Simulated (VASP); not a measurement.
Write the native input for VASP 6.6.1 that does the following.

| Item | Value |
| --- | --- |
| Task | single point |
| Functional | LDA |
| Potentials or basis | VASP PAW LDA potentials, release 64 (Bi_d, Te) |
| Cutoff | 500 eV |
| k mesh | 8 × 8 × 8 |
| Occupations | gaussian, width 0.01 eV |
| Spin | no spin polarisation |
| Dipole correction | no |
| Further INCAR settings | ALGO = Normal; EDIFF = 1e-06; NBANDS = 32 |

The structure of Bi2Te3 lies in POSCAR:

```
Bi2Te3
1.0
    2.1768505717      1.2568052635      9.9545188345
   -2.1768505717      1.2568052635      9.9545188345
    0.0000000000     -2.5136105271      9.9545188345
Bi Te
2 3
Direct
    0.4002650577      0.4002650577      0.4002650577
    0.5997349423      0.5997349423      0.5997349423
    0.0000000000      0.0000000000      0.0000000000
    0.2089593945      0.2089593945      0.2089593945
    0.7910406055      0.7910406055      0.7910406055
```

These files were run (other wordings do the same):

INCAR

```
  ALGO = Normal
  EDIFF = 1E-6
  ENCUT = 500
  GGA_COMPAT = F
  ISIF = 2
  ISMEAR = 0
  LASPH = T
  LCHARG = T
  LELF = T
  LREAL = F
  LVHAR = T
  LWAVE = F
  NBANDS = 32
  NELM = 120
  PREC = Accurate
  SIGMA = 0.01
```

KPOINTS

```
k-points
0
Gamma
  8 8 8
```

Potentials or basis: VASP PAW LDA potentials, release 64 (Bi_d, Te).

The run is started by

```bash
$ cat potpaw_LDA.64/Bi_d/POTCAR potpaw_LDA.64/Te/POTCAR > POTCAR
$ mpirun -np 1 vasp_std > vasp.out
```

Results of the run:

| Item | Value |
| --- | --- |
| Pressure | 0.1 GPa |
| Largest force | 0.035 eV/Å |
| Band gap on the k mesh | 0.14 eV |

Caveat: spin-orbit coupling is left out, which moves the levels of the heavy elements.

Run time: 23 min on 1 thread of Oxide Virtual Turin-like Processor (shared host), peak memory 0.79 GiB.
